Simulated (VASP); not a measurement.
# HfSiO4 (I4_1/amd) in VASP: further runs

The runs below take HfSiO4 through single point, with LDA, PBE.

All numbers are computed with VASP 6.6.1; they aren't measurements. Logs are shortened: lines on timing, memory, paths and dates and some standing lists are left out, and cuts for length are marked.

## 1. The cell of the first run

It takes space group I4_1/amd (No. 141, tetragonal). The conventional cell has a = 6.523 Å, b = 6.523 Å, c = 5.922 Å, α = 90.00°, β = 90.00°, γ = 90.00°. Within 2.8 Å of Hf (site symmetry -4m2) lie 8 O at 2.09 to 2.24 Å. Within 2.2 Å of Si (site symmetry -4m2) lie 4 O at 1.62 Å. Within 2.3 Å of O (site symmetry m) lie 1 Si at 1.62 Å and 2 Hf at 2.09 to 2.24 Å.

## 2. Single point, LDA

INCAR

```
PREC = Accurate
ENCUT = 520
EDIFF = 1E-6
ISMEAR = -1
SIGMA = 0.02
LREAL = False
LASPH = True
NELM = 60
ALGO = Normal
ISIF = 2
LWAVE = False
LCHARG = False
GGA = CA
NBANDS = 50
```

KPOINTS

```
Automatic mesh
0
Gamma
  6 6 6
```

POSCAR

```
HfSiO4
1.0
   -3.2614464767      3.2614464767      2.9609879379
    3.2614464767     -3.2614464767      2.9609879379
    3.2614464767      3.2614464767     -2.9609879379
Hf Si O
2 2 8
Direct
    0.7500000000      0.2500000000      0.5000000000
    0.0000000000      0.0000000000      0.0000000000
    0.2500000000      0.7500000000      0.5000000000
    0.5000000000      0.5000000000      0.0000000000
    0.1330382650      0.3180865121      0.8149517529
    0.0680865121      0.7531347592      0.6850482471
    0.5031347592      0.3180865121      0.1850482471
    0.0680865121      0.3830382650      0.3149517529
    0.6169617350      0.9319134879      0.6850482471
    0.6819134879      0.8669617350      0.1850482471
    0.2468652408      0.9319134879      0.3149517529
    0.6819134879      0.4968652408      0.8149517529
```

Potentials or basis: VASP PAW LDA potentials, release 64 (Hf_pv, Si, O).

Command:

```console
> cat potpaw_LDA.64/Hf_pv/POTCAR potpaw_LDA.64/Si/POTCAR potpaw_LDA.64/O/POTCAR > POTCAR
> mpirun -np 1 vasp_std > vasp.out
```

OUTCAR:

```text
PREC = Accurate
   ENCUT = 520
   EDIFF = 1E-6
   ISMEAR = -1
   LREAL = False
   LASPH = True
   NELM = 60
   ISIF = 2
   GGA = CA

 ion  position               nearest neighbor table
   1  0.750  0.250  0.500-   5 2.09   7 2.09  10 2.09  12 2.09   9 2.24   6 2.24   8 2.24  11 2.24
                             3 2.96   3 2.96   2 3.58   2 3.58   2 3.58   2 3.58
   2  0.000  0.000  0.000-   6 2.09   8 2.09   9 2.09  11 2.09   7 2.24  10 2.24   5 2.24  12 2.24
                             4 2.96   4 2.96   1 3.58   1 3.58   1 3.58   1 3.58
   3  0.250  0.750  0.500-   6 1.62   8 1.62   9 1.62  11 1.62   1 2.96   1 2.96
   4  0.500  0.500  0.000-   5 1.62   7 1.62  10 1.62  12 1.62   2 2.96   2 2.96
   5  0.133  0.318  0.815-   4 1.62   1 2.09   2 2.24
   6  0.068  0.753  0.685-   3 1.62   2 2.09   1 2.24
   7  0.503  0.318  0.185-   4 1.62   1 2.09   2 2.24
   8  0.068  0.383  0.315-   3 1.62   2 2.09   1 2.24
   9  0.617  0.932  0.685-   3 1.62   2 2.09   1 2.24
  10  0.682  0.867  0.185-   4 1.62   1 2.09   2 2.24
  11  0.247  0.932  0.315-   3 1.62   2 2.09   1 2.24
  12  0.682  0.497  0.815-   4 1.62   1 2.09   2 2.24

  LATTYP: Found a body centered tetragonal cell.
 ALAT       =     6.5228929534
 C/A-ratio  =     0.9078756800

  Lattice vectors:

 A1 = (  -3.2614464767,   3.2614464767,   2.9609879379)
 A2 = (   3.2614464767,  -3.2614464767,   2.9609879379)
 A3 = (   3.2614464767,   3.2614464767,  -2.9609879379)

Analysis of symmetry for initial positions (statically):
=====================================================================
 Subroutine PRICEL returns:
 Original cell was already a primitive cell.

 Routine SETGRP: Setting up the symmetry group for a
 body centered tetragonal supercell.

 Subroutine GETGRP returns: Found 16 space group operations
 (whereof  8 operations were pure point group operations)
 out of a pool of 16 trial point group operations.

The static configuration has the point symmetry D_2d.
 The point group associated with its full space group is D_4h.

Analysis of symmetry for dynamics (positions and initial velocities):
=====================================================================
 Subroutine PRICEL returns:
 Original cell was already a primitive cell.

 Routine SETGRP: Setting up the symmetry group for a
 body centered tetragonal supercell.

 Subroutine GETGRP returns: Found 16 space group operations
 (whereof  8 operations were pure point group operations)
 out of a pool of 16 trial point group operations.

The dynamic configuration has the point symmetry D_2d.
[... 126 lines left out ...]
   ISIF   =      2    stress and relaxation
   ISYM   =      2    0-nonsym 1-usesym 2-fastsym
   POTIM  = 0.5000    time-step for ionic-motion
   TEBEG  =    0.0;   TEEND  =   0.0 temperature during run
   PSTRESS=    0.0 pullay stress
   NELECT =      76.0000    total number of electrons
   NUPDOWN=      -1.0000    fix difference up-down
   EMIN   =  10.00;   EMAX   =-10.00  energy-range for DOS
   EFERMI =   0.00;   METHOD = LEGACY
   ISMEAR =    -1;   SIGMA  =   0.02  broadening in eV -4-tet -1-fermi 0-gaus
   EFERMI_NEDOS =   21; number of points for ismear=-14 and -15
   IALGO  =     38    algorithm
   IMIX   =      4    mixing-type and parameters
     AMIX     =   0.40;   BMIX     =  1.00
     AMIX_MAG =   1.60;   BMIX_MAG =  1.00
  volume/ion in A,a.u.               =      10.50        70.85
  Fermi-wavevector in a.u.,A,eV,Ry     =   1.383270  2.614001 26.033879  1.913436
  Thomas-Fermi vector in A             =   2.507884
   LORBIT       =      0    0 simple, 1 ext, 2 COOP (PROOUT), +10 PAW based schemes
   GGA     = CA    functional components
   LHFCALC =     F    Hartree Fock is set to
   AEXX    =    0.0000 exact exchange contribution
   IVDW    =     0    specifies the selected vdW correction
   LEPSILON=     F    determine dielectric tensor
   LRPA    =     F    only Hartree local field effects (RPA)
 non-spin polarized calculation
  energy-cutoff  :      520.00
  volume of cell :      125.98
 maximum number of plane-waves:      3410
 NGX is ok and might be reduce to    42
   NGX = 21   NGY = 21   NGZ = 21

 number of electron      75.9999987 magnetization

 Free energy of the ion-electron system (eV)
  ---------------------------------------------------
  ext. energy  EPLUGINS =         0.00000000
  ---------------------------------------------------
  free energy    TOTEN  =      -119.06082681 eV

  energy without entropy =     -119.06082681  energy(sigma->0) =     -119.06082681

 E-fermi :   3.6521     XC(G=0): -11.7174

 val. band max:        3.2689191297   @ k =   0.0000   0.0000   0.0000
 cond. band min:       8.6423646511   @ k =   0.5000   0.5000   0.0000
 fundamental gap:      5.3734455214
 Fermi energy:         3.6520743576

 k-point     1 :       0.0000    0.0000    0.0000
  band No.  band energies     occupation
      1     -25.7045      2.00000
      2     -25.7045      2.00000
      3     -25.6173      2.00000
      4     -25.6053      2.00000
      5     -25.4940      2.00000
      6     -25.4940      2.00000
[... 1261 lines left out ...]
     49      12.3458      0.00000
     50      12.8433      0.00000

 [... further k-points ...]
[... 5 lines left out ...]
  --------------------------------------------------------------------------------------
  -------------------------------------------------------------------------------------
  Total       -0.9105783     -0.9105783     -0.5186573      0.0000000     -0.0000000      0.0000000
  in kB      -11.5800575    -11.5800575     -6.5958977      0.0000000     -0.0000000      0.0000000
  external PRESSURE =      -9.9186709 kB  Pullay stress =       0.0000000 kB

 VOLUME and BASIS-vectors are now :
 -----------------------------------------------------------------------------
  energy-cutoff  :      520.00
  volume of cell :      125.98
      direct lattice vectors                 reciprocal lattice vectors
    -3.261446477  3.261446477  2.960987938     0.000000000  0.153306210  0.168862559
     3.261446477 -3.261446477  2.960987938     0.153306210  0.000000000  0.168862559
     3.261446477  3.261446477 -2.960987938     0.153306210  0.153306210  0.000000000

 POSITION                                       TOTAL-FORCE (eV/Angst)
 -----------------------------------------------------------------------------------
     -0.00000      3.26145      1.48049         0.000000     -0.000000     -0.000000
      0.00000      0.00000      0.00000         0.000000     -0.000000      0.000000
      3.26145     -0.00000      1.48049         0.000000     -0.000000      0.000000
      0.00000      0.00000      2.96099         0.000000     -0.000000      0.000000
      3.26145      2.05440     -1.07729         0.000000     -0.154546     -0.148752
      4.46850     -0.00000      0.40321         0.154546     -0.000000     -0.148752
     -0.00000      1.20705      1.88370         0.000000      0.154546     -0.148752
      2.05440      0.00000      0.40321        -0.154546      0.000000     -0.148752
      3.26145      1.20705      2.55778        -0.000000      0.154546      0.148752
      1.20705     -0.00000      4.03828         0.154546     -0.000000      0.148752
      3.26145     -1.20705      2.55778         0.000000     -0.154546      0.148752
      2.05440      3.26145      1.07729        -0.154546     -0.000000      0.148752
 -----------------------------------------------------------------------------------
    total drift:                                0.000000      0.000000     -0.000000

  FREE ENERGIE OF THE ION-ELECTRON SYSTEM (eV)
  ---------------------------------------------------
  free  energy   TOTEN  =      -119.0608268067 eV

  energy  without entropy=     -119.0608268066  energy(sigma->0) =     -119.06082681
```

OSZICAR:

```text
N       E                     dE             d eps       ncg     rms          rms(c)
DAV:   1     0.446933003450E+03    0.44693E+03   -0.42468E+04  3000   0.149E+03
DAV:   2    -0.107224437272E+03   -0.55416E+03   -0.53654E+03  3646   0.367E+02
DAV:   3    -0.135636664591E+03   -0.28412E+02   -0.28282E+02  3648   0.804E+01
DAV:   4    -0.135981255512E+03   -0.34459E+00   -0.34410E+00  3912   0.973E+00
DAV:   5    -0.135985571324E+03   -0.43158E-02   -0.43145E-02  3736   0.101E+00    0.793E+01
DAV:   6    -0.119482346845E+03    0.16503E+02   -0.66843E+01  3354   0.371E+01    0.644E+01
DAV:   7    -0.119184594717E+03    0.29775E+00   -0.30266E+00  3808   0.834E+00    0.419E+01
DAV:   8    -0.119098792989E+03    0.85802E-01   -0.43083E-01  3604   0.386E+00    0.974E+00
DAV:   9    -0.119061499552E+03    0.37293E-01   -0.13804E-01  3456   0.193E+00    0.268E+00
DAV:  10    -0.119060944175E+03    0.55538E-03   -0.79260E-03  3764   0.467E-01    0.391E-01
DAV:  11    -0.119060831005E+03    0.11317E-03   -0.10156E-03  3616   0.157E-01    0.496E-01
DAV:  12    -0.119060824006E+03    0.69998E-05   -0.10975E-04  3548   0.498E-02    0.193E-01
DAV:  13    -0.119060827152E+03   -0.31466E-05   -0.10560E-05  3848   0.162E-02    0.448E-02
DAV:  14    -0.119060826807E+03    0.34552E-06   -0.66998E-07  2206   0.456E-03
   1 F= -.11906083E+03 E0= -.11906083E+03  d E =-.298515E-10
```

stdout:

```text
POSCAR found type information on POSCAR HfSiO
 POSCAR found :  3 types and      12 ions
 scaLAPACK will be used
 LDA part: xc-table for (Slater(with rela. corr.)+CA(PZ))
 , standard interpolation
 POSCAR, INCAR and KPOINTS ok, starting setup
 FFT: planning ... GRIDC
 FFT: planning ... GRID_SOFT
 FFT: planning ... GRID
 WAVECAR not read
 entering main loop
```

Run time: 1.9 min. Hardware: 1 thread of AMD EPYC 9R45 (Zen 5), shared host; peak memory 0.27 GiB.

Results:

* Free energy: -119.0608 eV
* Pressure: -1.0 GPa
* Largest force: 0.215 eV/Å
* Band gap on the k mesh: 5.37 eV (least direct gap 5.75 eV)

Forces on the atoms (eV/Å):
```
Hf   0.000  0.000  0.000
Hf   0.000  0.000  0.000
Si   0.000  0.000  0.000
Si   0.000  0.000  0.000
O    0.000 -0.155 -0.149
O    0.155  0.000 -0.149
O    0.000  0.155 -0.149
O   -0.155  0.000 -0.149
O    0.000  0.155  0.149
O    0.155  0.000  0.149
O    0.000 -0.155  0.149
O   -0.155  0.000  0.149
```

Caveat: spin-orbit coupling is left out, which moves the levels of the heavy elements. A k mesh can miss the band edges.

## 3. Single point, PBE

This run uses another cell than the first one, of 10.78 Å³/atom.

INCAR

```
SYSTEM = HfSiO4
ALGO = Normal
EDIFF = 1E-6
ENCUT = 520
GGA = PE
ISIF = 2
ISMEAR = -1
LASPH = .TRUE.
LCHARG = .FALSE.
LREAL = .FALSE.
LWAVE = .FALSE.
NBANDS = 50
NELM = 60
PREC = Accurate
SIGMA = 0.02
```

KPOINTS

```
k-points
0
G
  6 6 6
  0 0 0
```

POSCAR

```
HfSiO4
1.0
   -3.2908246607      3.2908246607      2.9857636491
    3.2908246607     -3.2908246607      2.9857636491
    3.2908246607      3.2908246607     -2.9857636491
Hf Si O
2 2 8
Direct
    0.7500000000      0.2500000000      0.5000000000
    0.0000000000      0.0000000000      0.0000000000
    0.2500000000      0.7500000000      0.5000000000
    0.5000000000      0.5000000000      0.0000000000
    0.1352530585      0.3198799958      0.8153730627
    0.0698799958      0.7545069331      0.6846269373
    0.5045069331      0.3198799958      0.1846269373
    0.0698799958      0.3852530585      0.3153730627
    0.6147469415      0.9301200042      0.6846269373
    0.6801200042      0.8647469415      0.1846269373
    0.2454930669      0.9301200042      0.3153730627
    0.6801200042      0.4954930669      0.8153730627
```

Potentials or basis: VASP PAW PBE potentials, release 64 (Hf_pv, Si, O).

Command:

```console
> cat potpaw_PBE.64/Hf_pv/POTCAR potpaw_PBE.64/Si/POTCAR potpaw_PBE.64/O/POTCAR > POTCAR
> mpirun -np 1 vasp_std > vasp.out
```

OUTCAR:

```text
SYSTEM = HfSiO4
   EDIFF = 1E-6
   ENCUT = 520
   GGA = PE
   ISIF = 2
   ISMEAR = -1
   LASPH = .TRUE.
   LREAL = .FALSE.
   NELM = 60
   PREC = Accurate

 ion  position               nearest neighbor table
   1  0.750  0.250  0.500-   5 2.12   7 2.12  10 2.12  12 2.12  11 2.26   9 2.26   8 2.26   6 2.26
                             3 2.99   3 2.99   2 3.61   2 3.61   2 3.61   2 3.61
   2  0.000  0.000  0.000-   6 2.12   8 2.12   9 2.12  11 2.12  12 2.26   5 2.26  10 2.26   7 2.26
                             4 2.99   4 2.99   1 3.61   1 3.61   1 3.61   1 3.61
   3  0.250  0.750  0.500-  11 1.62   8 1.62   9 1.62   6 1.62   1 2.99   1 2.99
   4  0.500  0.500  0.000-  12 1.62   7 1.62  10 1.62   5 1.62   2 2.99   2 2.99
   5  0.135  0.320  0.815-   4 1.62   1 2.12   2 2.26
   6  0.070  0.755  0.685-   3 1.62   2 2.12   1 2.26
   7  0.505  0.320  0.185-   4 1.62   1 2.12   2 2.26
   8  0.070  0.385  0.315-   3 1.62   2 2.12   1 2.26
   9  0.615  0.930  0.685-   3 1.62   2 2.12   1 2.26
  10  0.680  0.865  0.185-   4 1.62   1 2.12   2 2.26
[... 215 lines left out ...]

 k-point     1 :       0.0000    0.0000    0.0000
  band No.  band energies     occupation
      1     -26.0766      2.00000
      2     -26.0766      2.00000
      3     -26.0074      2.00000
      4     -25.9957      2.00000
      5     -25.9022      2.00000
      6     -25.9022      2.00000
[... 1261 lines left out ...]
     49      12.0916      0.00000
     50      12.9480      0.00000

 [... further k-points ...]
[... 5 lines left out ...]
  --------------------------------------------------------------------------------------
  -------------------------------------------------------------------------------------
  Total        3.5144634      3.5144634      4.3207241      0.0000000      0.0000000      0.0000000
  in kB       43.5356171     43.5356171     53.5232171      0.0000000      0.0000000      0.0000000
  external PRESSURE =      46.8648171 kB  Pullay stress =       0.0000000 kB

 VOLUME and BASIS-vectors are now :
 -----------------------------------------------------------------------------
  energy-cutoff  :      520.00
  volume of cell :      129.34
      direct lattice vectors                 reciprocal lattice vectors
    -3.290824661  3.290824661  2.985763649     0.000000000  0.151937600  0.167461346
     3.290824661 -3.290824661  2.985763649     0.151937600  0.000000000  0.167461346
     3.290824661  3.290824661 -2.985763649     0.151937600  0.151937600  0.000000000

 POSITION                                       TOTAL-FORCE (eV/Angst)
 -----------------------------------------------------------------------------------
      0.00000      3.29082      1.49288        -0.000000      0.000000     -0.000000
      0.00000      0.00000      0.00000        -0.000000      0.000000     -0.000000
      3.29082      0.00000      1.49288        -0.000000      0.000000     -0.000000
      0.00000      0.00000      2.98576        -0.000000      0.000000     -0.000000
      3.29082      2.07567     -1.07559        -0.000000     -0.352295     -0.314208
      4.50597     -0.00000      0.41729         0.352295      0.000000     -0.314208
      0.00000      1.21515      1.91017        -0.000000      0.352295     -0.314208
      2.07567      0.00000      0.41729        -0.352295      0.000000     -0.314208
      3.29082      1.21515      2.56847        -0.000000      0.352295      0.314208
      1.21515      0.00000      4.06136         0.352295      0.000000      0.314208
      3.29082     -1.21515      2.56847        -0.000000     -0.352295      0.314208
      2.07567      3.29082      1.07559        -0.352295      0.000000      0.314208
 -----------------------------------------------------------------------------------
    total drift:                               -0.000000     -0.000000     -0.000000

  FREE ENERGIE OF THE ION-ELECTRON SYSTEM (eV)
  ---------------------------------------------------
  free  energy   TOTEN  =      -108.6174281133 eV

  energy  without entropy=     -108.6174281133  energy(sigma->0) =     -108.61742811
```

stdout:

```text
POSCAR found type information on POSCAR HfSiO
 POSCAR found :  3 types and      12 ions
 scaLAPACK will be used
 LDA part: xc-table for (Slater+PW92), standard interpolation
 POSCAR, INCAR and KPOINTS ok, starting setup
 FFT: planning ... GRIDC
 FFT: planning ... GRID_SOFT
 FFT: planning ... GRID
 WAVECAR not read
 entering main loop
```

Run time: 2.1 min. Hardware: 1 thread of AMD EPYC 9R45 (Zen 5), shared host; peak memory 0.32 GiB.

What came out:

- Free energy: -108.6174 eV
- Pressure: 4.7 GPa
- Largest force: 0.472 eV/Å
- Band gap on the k mesh: 5.39 eV (least direct gap 5.74 eV)

Forces in eV/Å, atoms in the order of the input:
```
Hf   0.000  0.000  0.000
Hf   0.000  0.000  0.000
Si   0.000  0.000  0.000
Si   0.000  0.000  0.000
O    0.000 -0.352 -0.314
O    0.352  0.000 -0.314
O    0.000  0.352 -0.314
O   -0.352  0.000 -0.314
O    0.000  0.352  0.314
O    0.352  0.000  0.314
O    0.000 -0.352  0.314
O   -0.352  0.000  0.314
```

Caveat: the cell stands under pressure; spin-orbit coupling is left out, which moves the levels of the heavy elements. As with any semilocal functional, this PBE gap is likely too small.
